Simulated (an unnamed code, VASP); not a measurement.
**Co: VASP beside the unnamed code**

File INCAR:

```
SYSTEM = Co
PREC = Accurate ; ENCUT = 520
EDIFF = 1E-6 ; ISMEAR = 0
SIGMA = 0.05 ; LREAL = .FALSE.
LASPH = .TRUE. ; NELM = 150
ALGO = Fast ; ISIF = 2
LWAVE = .FALSE. ; LCHARG = .FALSE.
ISPIN = 2 ; MAGMOM = 1.5 1.5 -1.5 -1.5
LORBIT = 11 ; LMAXMIX = 4
GGA = PE ; NBANDS = 30
```

The input KPOINTS:

```
Automatic mesh
0
G
  16 16 4
  0 0 0
```

Contents of POSCAR:

```
Co
1.0
    2.4937131652      0.0000000000      0.0000000000
   -1.2468565826      2.1596189508      0.0000000000
    0.0000000000      0.0000000000      8.0601803638
Co
4
Direct
    0.3333333333      0.6666666667      0.1250000000
    0.6666666667      0.3333333333      0.3750000000
    0.3333333333      0.6666666667      0.6250000000
    0.6666666667      0.3333333333      0.8750000000
```

Input for the unnamed code:

```yaml
crystal:
  lattice:
    - [2.4937131652, 0.0, 0.0]
    - [-1.2468565826, 2.1596189508, 0.0]
    - [0.0, 0.0, 8.0601803638]
  atoms:
    - { symbol: Co, position: [0.3333333333, 0.6666666667, 0.125], spin: 1.5 }
    - { symbol: Co, position: [0.6666666667, 0.3333333333, 0.375], spin: 1.5 }
    - { symbol: Co, position: [0.3333333333, 0.6666666667, 0.625], spin: -1.5 }
    - { symbol: Co, position: [0.6666666667, 0.3333333333, 0.875], spin: -1.5 }
basis:
  ecutwfc: 420
  ecutrho_ratio: 4
kpoints:
  mp_grid: { grid: [16, 16, 4] }
hamiltonian:
  xc: pbe
scf:
  occupations: { method: gaussian, width: 0.05 }
  lower_state_search: "off"
output:
  forces: true
  stress: true
  eigenvalues: true
  populations: true
magnetization:
  spin_polarized: true
```

Alike in both runs: task single point; functional PBE; k mesh 16 × 16 × 4; occupations gaussian, width 0.05 eV; collinear spin.

|  | VASP | unnamed code |
| --- | --- | --- |
| version | VASP 6.6.1 | unnamed code |
| potentials or method | VASP PAW PBE potentials, release 64 (Co) | scalar-relativistic, plane waves, PAW |
| plane-wave cutoff (eV) | 520 | 420 |
| valence electrons in the cell | 36 | 68 |

The unnamed code gave:

| Quantity | Value |
| --- | --- |
| gap on the k mesh at the Fermi level (eV) | none |
| pressure (GPa) | -1.2 |
| traceless stress, the component that is largest in VASP (GPa) | -0.22 |
| rms of the force components (eV/Å) | 0.409 |
| net moment per atom (μB) | 0.00 |
| size of the moment on the site where the two differ most (μB) | 1.51 |

Problem. What did VASP give for the same quantities?

Solution. gap on the k mesh at the Fermi level (eV): none; pressure (GPa): -1.8; traceless stress, the component that is largest in VASP (GPa): -0.18; rms of the force components (eV/Å): 0.409; net moment per atom (μB): 0.00; size of the moment on the site where the two differ most (μB): 1.48.

Site moments also hang on the region over which each program counts them. Atom by atom the forces differ by 0.000 eV/Å (rms over components). A gap of «none» marks a metal or a gap that the smearing closes. VASP's potentials hold 36 valence electrons a cell and the unnamed code's 68, so a difference there can come from the potentials and not from the codes.

Run times:

- unnamed code: 17 s of wall time on 2 threads of an Intel Xeon at 2.1 GHz (Emerald Rapids), started by `dft run input.yaml --threads 2 --pin off --max-ram 5120MiB --backend cpu --events-out ev --progress --plain --runs-dir out`.

Each run was timed once on a host shared with other jobs, which can slow it. A run may also have computed things that aren't shown. The unnamed code was a development build.
